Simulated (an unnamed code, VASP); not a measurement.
# Two plane-wave programs on InGa3As4

INCAR

```
SYSTEM = InGa3As4
PREC = Accurate
ENCUT = 600
EDIFF = 1E-7
ISMEAR = 0
SIGMA = 0.1
LREAL = .False.
LASPH = .True.
NELM = 80
ALGO = Normal
ISIF = 3
LWAVE = .False.
LCHARG = .False.
GGA = PE
IBRION = 2
NSW = 90
EDIFFG = -0.04
```

The input KPOINTS:

```
regular mesh
0
Gamma
  4 4 4
  0 0 0
```

File POSCAR:

```
InGa3As4
1.0
    5.6108227000      0.0000000000      0.0000000000
    0.0000000000      5.6108227000      0.0000000000
    0.0000000000      0.0000000000      5.6108227000
In Ga As
1 3 4
Direct
    0.0000000000      0.0000000000      0.0000000000
    0.5000000000      0.0000000000      0.5000000000
    0.5000000000      0.5000000000      0.0000000000
    0.0000000000      0.5000000000      0.5000000000
    0.2500000000      0.7500000000      0.7500000000
    0.2500000000      0.2500000000      0.2500000000
    0.7500000000      0.7500000000      0.2500000000
    0.7500000000      0.2500000000      0.7500000000
```

Input for the unnamed code:

```yaml
crystal:
  lattice:
    - [5.6108227, 0.0, 0.0]
    - [0.0, 5.6108227, 0.0]
    - [0.0, 0.0, 5.6108227]
  atoms:
    - { symbol: In, position: [0.0, 0.0, 0.0] }
    - { symbol: Ga, position: [0.5, 0.0, 0.5] }
    - { symbol: Ga, position: [0.5, 0.5, 0.0] }
    - { symbol: Ga, position: [0.0, 0.5, 0.5] }
    - { symbol: As, position: [0.25, 0.75, 0.75] }
    - { symbol: As, position: [0.25, 0.25, 0.25] }
    - { symbol: As, position: [0.75, 0.75, 0.25] }
    - { symbol: As, position: [0.75, 0.25, 0.75] }
basis:
  ecutwfc: 420
kpoints:
  mp_grid: { grid: [4, 4, 4] }
hamiltonian:
  xc: pbe
scf:
  occupations: { method: gaussian, width: 0.1 }
  lower_state_search: "off"
output:
  forces: true
  stress: true
  eigenvalues: true
relax:
  adjacent_minimum: "off"
  f_tol: 0.04
  max_steps: 70
  cell: { stress_tol: 0.4 }
```

Alike in both runs: task relaxation of cell and atoms; functional PBE; k mesh 4 × 4 × 4; occupations gaussian, width 0.1 eV; no spin polarisation.

```csv
,VASP,unnamed code
version,VASP 6.6.1,unnamed code
potentials or method,"VASP PAW PBE potentials, release 64 (In_d, Ga_d, As)","scalar-relativistic, plane waves, PAW"
plane-wave cutoff (eV),600,420
valence electrons in the cell,72,112
```

VASP gave:

- gap on the k mesh at the Fermi level, each at its own relaxed structure (eV): none
- relaxed volume (Å³/atom): 25.14
- relaxed length of the cell vector where the two differ most in proportion (Å): 5.859

Task: What did the unnamed code give for the same quantities?

Result: gap on the k mesh at the Fermi level, each at its own relaxed structure (eV): none; relaxed volume (Å³/atom): 25.29; relaxed length of the cell vector where the two differ most in proportion (Å): 5.870.

A gap of «none» marks a metal or a gap that the smearing closes. VASP's potentials hold 72 valence electrons a cell and the unnamed code's 112, so a difference there can come from the potentials and not from the codes.

Run times:

- unnamed code: 45 s of wall time on 1 thread of an Intel Xeon at 2.7 GHz, started by `dft run input.yaml --threads 1 --pin off --max-ram 2560MiB --backend cpu --events-out ev --progress --plain --runs-dir out`.

Each time is that of a single run on a host shared with other jobs, which can slow it. The unnamed code's time covers its whole relaxation, of 4 steps. The unnamed code was a development build. These times show the scale of the cost.
